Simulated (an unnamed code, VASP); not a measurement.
## MgF2: VASP beside the unnamed code

Contents of POSCAR:

```
MgF2
1.0
    4.4371353548      0.0000000000      0.0000000000
    0.0000000000      4.4371353548      0.0000000000
    0.0000000000      0.0000000000      2.9242672892
Mg F
2 4
Direct
    0.0000000000      0.0000000000      0.0000000000
    0.5000000000      0.5000000000      0.5000000000
    0.3010326328      0.3010326328      0.0000000000
    0.1989673672      0.8010326328      0.5000000000
    0.8010326328      0.1989673672      0.5000000000
    0.6989673672      0.6989673672      0.0000000000
```

Contents of INCAR.step1:

```
PREC     = Accurate       # precision mode
ENCUT    = 660            # plane-wave cutoff, eV
ISMEAR   = 0              # smearing method
SIGMA    = 0.01           # smearing width, eV
LREAL    = False          # projectors in reciprocal space
LASPH    = True           # aspherical terms in the spheres
NELM     = 120            # most SCF steps
NBANDS   = 25             # bands
GGA      = PE             # functional
ALGO     = Normal         # electronic algorithm
EDIFF    = 1E-5           # SCF threshold, eV
LWAVE    = True           # write WAVECAR
LCHARG   = False          # write CHGCAR
GGA_COMPAT= False
```

Contents of INCAR.step2:

```
PREC     = Accurate       # precision mode
ENCUT    = 660            # plane-wave cutoff, eV
EDIFF    = 1E-6           # SCF threshold, eV
ISMEAR   = 0              # smearing method
SIGMA    = 0.01           # smearing width, eV
LREAL    = False          # projectors in reciprocal space
LASPH    = True           # aspherical terms in the spheres
NELM     = 120            # most SCF steps
ALGO     = Normal         # electronic algorithm
ISIF     = 2              # what is computed and relaxed
LWAVE    = False          # write WAVECAR
LCHARG   = True           # write CHGCAR
METAGGA  = R2SCAN         # meta-GGA
LMIXTAU  = True         
LELF     = True           # ELF
LVHAR    = True         
NBANDS   = 25             # bands
ISTART   = 1            
GGA_COMPAT= False
```

Contents of KPOINTS:

```
Automatic mesh
0
Gamma
  6 6 8
```

Input for the unnamed code:

```yaml
crystal:
  lattice:
    - [4.4371353548, 0.0, 0.0]
    - [0.0, 4.4371353548, 0.0]
    - [0.0, 0.0, 2.9242672892]
  atoms:
    - { symbol: Mg, position: [0.0, 0.0, 0.0] }
    - { symbol: Mg, position: [0.5, 0.5, 0.5] }
    - { symbol: F, position: [0.3010326328, 0.3010326328, 0.0] }
    - { symbol: F, position: [0.1989673672, 0.8010326328, 0.5] }
    - { symbol: F, position: [0.8010326328, 0.1989673672, 0.5] }
    - { symbol: F, position: [0.6989673672, 0.6989673672, 0.0] }
kpoints:
  mp_grid: { grid: [6, 6, 8] }
  band_path:
    path:
      - [0.0, 0.0, 0.0]
      - [0.0, 0.5, 0.0]
      - [0.5, 0.5, 0.0]
      - [0.0, 0.0, 0.5]
      - [0.0, 0.5, 0.5]
      - [0.5, 0.5, 0.5]
    npoints: 1
hamiltonian:
  xc: r2scan
scf:
  occupations: { method: fixed }
  n_extra_bands: 5
output:
  forces: true
  stress: true
  eigenvalues: true
```

Change from the starting cell: hydrostatic strain -4.0%.

Alike in both runs: task single point; functional r2SCAN; k mesh 6 × 6 × 8; no spin polarisation.

|  | VASP | unnamed code |
| --- | --- | --- |
| version | VASP 6.6.1 | unnamed code |
| potentials or method | VASP PAW PBE potentials, release 64 (Mg, F) | plane waves, PAW |
| plane-wave cutoff (eV) | 660 | 500 |
| occupations | gaussian, width 0.01 eV | fixed |
| valence electrons in the cell | 32 | 48 |

```tsv
	VASP	unnamed code	unnamed code less VASP
gap on the k mesh at the Fermi level (eV)	8.95	8.99	+0.034
pressure (GPa)	15.3	16.8	+1.48
traceless stress, the component that is largest in VASP (GPa)	0.73	0.82	+0.087
rms of the force components (eV/Å)	0.005	0.000	-0.0054
```

VASP's potentials were made for PBE, not for r2SCAN. Atom by atom the forces differ by 0.005 eV/Å (rms over components). VASP's potentials hold 32 valence electrons a cell and the unnamed code's 48, so a difference there can come from the potentials and not from the codes.

How long it took:

|  | VASP | unnamed code |
| --- | --- | --- |
| wall time | not given | 4.4 s |
| run on | 1 core | 2 threads |
| processor | Intel Xeon Platinum 8488C (Sapphire Rapids) | AMD EPYC 7R13 (Zen 3) |
| launch command | `mpirun -np 1 vasp_std > vasp.out` | `dft run input.yaml --threads 2 --pin off --max-ram 29491MiB --backend cpu --events-out ev --progress --plain --runs-dir out` |

Each time is that of a single run on a shared host, so it is rough. A time includes anything else that the run computed. The unnamed code was a development build. These times show the scale of the cost.
